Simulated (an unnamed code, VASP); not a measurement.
**Cu: VASP beside the unnamed code**

POSCAR

```
Cu
1.0
    0.0000000000      1.8346125000      1.7532750000
    1.8346125000      0.0000000000      1.7532750000
    1.8346125000      1.8346125000      0.0000000000
Cu
1
Direct
    0.0000000000      0.0000000000      0.0000000000
```

INCAR.step1

```
SYSTEM = Cu
PREC = Accurate
ENCUT = 520
ISMEAR = 0
SIGMA = 0.15
LREAL = .FALSE.
LASPH = .TRUE.
NELM = 80
NBANDS = 12
GGA = PE
ALGO = Normal
EDIFF = 1E-4
LWAVE = .TRUE.
LCHARG = .FALSE.
```

File INCAR.step2:

```
SYSTEM = Cu
PREC = Accurate
ENCUT = 520
EDIFF = 1E-7
ISMEAR = 0
SIGMA = 0.15
LREAL = .FALSE.
LASPH = .TRUE.
NELM = 80
ALGO = Normal
ISIF = 2
LWAVE = .FALSE.
LCHARG = .TRUE.
METAGGA = R2SCAN
LMIXTAU = .TRUE.
LELF = .TRUE.
LVHAR = .TRUE.
NBANDS = 12
ISTART = 1
```

File KPOINTS:

```
regular mesh
0
G
  22 22 22
  0 0 0
```

Input for the unnamed code:

```yaml
crystal:
  lattice:
    - [0.0, 1.8346125, 1.753275]
    - [1.8346125, 0.0, 1.753275]
    - [1.8346125, 1.8346125, 0.0]
  atoms:
    - { symbol: Cu, position: [0.0, 0.0, 0.0] }
basis:
  ecutwfc: 500
kpoints:
  mp_grid: { grid: [22, 22, 22] }
hamiltonian:
  xc: r2scan
scf:
  occupations: { method: gaussian, width: 0.15 }
output:
  forces: true
  stress: true
  eigenvalues: true
```

Change from the starting cell: strain +0.015 along x and y, -0.030 along z, atoms carried along.

Alike in both runs: task single point; functional r2SCAN; k mesh 22 × 22 × 22; occupations gaussian, width 0.15 eV; no spin polarisation.

|  | VASP | unnamed code |
| --- | --- | --- |
| version | VASP 6.6.1 | unnamed code |
| potentials or method | VASP PAW PBE potentials, release 64 (Cu) | scalar-relativistic, plane waves, PAW |
| plane-wave cutoff (eV) | 520 | 500 |
| valence electrons in the cell | 11 | 19 |

VASP gave:

| Item | Value |
| --- | --- |
| gap on the k mesh at the Fermi level (eV) | none |
| pressure (GPa) | -4.1 |
| traceless stress, the component that is largest in VASP (GPa) | 1.46 |

Estimate the unnamed code's values.

gap on the k mesh at the Fermi level (eV): none; pressure (GPa): -4.6; traceless stress, the component that is largest in VASP (GPa): 1.45.

VASP's potentials were made for PBE, not for r2SCAN. A gap of «none» marks a metal or a gap that the smearing closes. VASP's potentials hold 11 valence electrons a cell and the unnamed code's 19, so a difference there can come from the potentials and not from the codes.

How long it took:

- unnamed code: 32 s of wall time on 1 thread of an Intel Xeon at 2.5 GHz (Skylake/Cascade Lake), started by `dft run input.yaml --threads 1 --pin off --max-ram 2560MiB --backend cpu --events-out ev --progress --plain --runs-dir out`.

Each time is that of a single run on a host shared with other jobs, which can slow it. A time includes anything else that the run computed. The unnamed code was a development build.
